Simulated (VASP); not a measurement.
**KI: single point with PBE-based screened hybrid with 30 % exact exchange**

KI:

```
CELL_PARAMETERS angstrom
0.00000 3.54429 3.54429
3.54429 0.00000 3.54429
3.54429 3.54429 0.00000
ATOMIC_POSITIONS crystal
K 0.00000 0.00000 0.00000
I 0.50000 0.50000 0.50000
```

| Item | Value |
| --- | --- |
| Program | VASP 6.6.1 |
| Task | single point |
| Functional | PBE-based screened hybrid with 30 % exact exchange |
| Potentials or basis | VASP PAW PBE potentials, release 64 (K_sv, I) |
| Cutoff | 520 eV |
| k mesh | 4 × 4 × 4 |
| Occupations | gaussian, width 0.01 eV |
| Spin | no spin polarisation |
| Dipole correction | no |
| Grid for exact exchange (PRECFOCK) | Normal |
| Share of exact exchange | 0.3 |
| Further INCAR settings | ALGO = Normal; EDIFF = 1e-07; NBANDS = 15 |
| Screening parameter | 0.1 1/Å |

```
Pressure               : 0.2 GPa
Band gap on the k mesh : 5.53 eV
```

Levels at points of the mesh, in eV from the valence-band top:
```csv
k point,band 5,band 6,band 7,band 8,band 9,band 10,band 11,band 12
"(0.00, 0.00, 0.00)",-11.59,0.00,0.00,0.00,5.53,8.31,8.31,8.31
"(0.50, 0.00, 0.00)",-11.28,-1.41,-0.35,-0.35,7.08,9.55,9.88,9.88
"(0.50, 0.50, 0.00)",-11.42,-1.09,-0.40,-0.40,6.57,7.46,10.19,10.51
```

Run time: 11 min on 1 thread of Intel(R) Xeon(R) Platinum 8259CL CPU @ 2.50GHz (Skylake/Cascade Lake), with other jobs on the host, peak memory 0.35 GiB.

Caveat: the PAW data sets were made with another functional, which shifts forces and pressure a little; spin-orbit coupling is left out, which moves the levels of the heavy elements.
